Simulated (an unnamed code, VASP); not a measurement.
# Si2C in VASP and in the unnamed code

```
C Si
1.0
     3.21080    0.00000    0.00000
    -1.60540    2.78063    0.00000
     0.00000    0.00000    8.84475
C Si
2 4
Cartesian
  0.0000 0.0000 8.0277
  0.0000 0.0000 0.8170
  1.6054 0.9269 5.0506
  0.0000 1.8538 1.4566
  1.6054 0.9269 7.3881
  0.0000 1.8538 3.7942
```

Alike in both runs: task single point; functional PBE-based global hybrid with 75 % exact exchange with a share of 0.75 of exact exchange; k mesh 6 × 6 × 2; occupations fermi-dirac, width 0.02 eV; no spin polarisation.

```csv
,VASP,unnamed code
version,VASP 6.6.1,unnamed code
potentials or method,"VASP PAW PBE potentials, release 64 (C, Si)",plane waves
plane-wave cutoff (eV),520,420
valence electrons in the cell,24,24
```

The unnamed code gave:

* pressure (GPa): -7.9
* rms of the force components (eV/Å): 0.211

**Question.** What did VASP give for the same quantities?

**Answer.** Pressure (GPa): -9.1; rms of the force components (eV/Å): 0.177.

VASP's potentials were made for PBE, not for PBE-based global hybrid with 75 % exact exchange. The unnamed code's warnings: filled band counts differ across k points, stress exchange threshold loose, stress scf threshold loose.

The k mesh is coarse, so the values compare programs but aren't converged.

Cost of the runs:

|  | VASP | unnamed code |
| --- | --- | --- |
| wall time | not given | 19 s |
| run on | 1 core | 4 threads |
| processor | AMD EPYC 7R13 (Zen 3) | Arm Neoverse V1 |
| launch command | `mpirun -np 1 vasp_std > vasp.out` | `dft run input.yaml --threads 4 --pin off --max-ram 4608MiB --backend cpu --events-out ev --progress --plain --runs-dir out` |

Each time is that of a single run on a host shared with other jobs, which can slow it. A time includes anything else that the run computed. The unnamed code was a development build.
